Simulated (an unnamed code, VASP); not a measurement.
**Br: VASP beside the unnamed code**

```
Br
1.0
    -1.44072    1.34585    3.43489
     1.34585   -1.44072    3.43489
     1.40277    1.40277   -3.47285
Br
1
Direct
  0.00000 0.00000 0.00000
```

Change from the starting cell: equal engineering shear yz, xz and xy -0.0267, equal normal strain along x, y and z -0.0333.

Alike in both runs: task single point; functional PBE; dispersion D3(BJ); k mesh 22 × 22 × 22; occupations gaussian, width 0.15 eV; no spin polarisation.

```csv
,VASP,unnamed code
version,VASP 6.6.1,unnamed code
potentials or method,"VASP PAW PBE potentials, release 64 (Br)","scalar-relativistic, plane waves, PAW"
plane-wave cutoff (eV),520,420
valence electrons in the cell,7,7
```

VASP gave:

- gap on the k mesh at the Fermi level (eV): none
- pressure (GPa): 4.8
- traceless stress, the component that is largest in VASP (GPa): -4.01

Q: Which values does the unnamed code return?

A: gap on the k mesh at the Fermi level (eV): none; pressure (GPa): 4.8; traceless stress, the component that is largest in VASP (GPa): -3.99.

A gap of «none» marks a metal or a gap that the smearing closes.

Run times:

- unnamed code: 18 s of wall time on 1 thread of an Intel Xeon 6975P-C (Granite Rapids), started by `dft run input.yaml --threads 1 --pin off --max-ram 2048MiB --backend cpu --events-out ev --progress --plain --runs-dir out`.

Each run was timed once on a shared host, so it is rough. A time includes anything else that the run computed. The unnamed code was a development build.
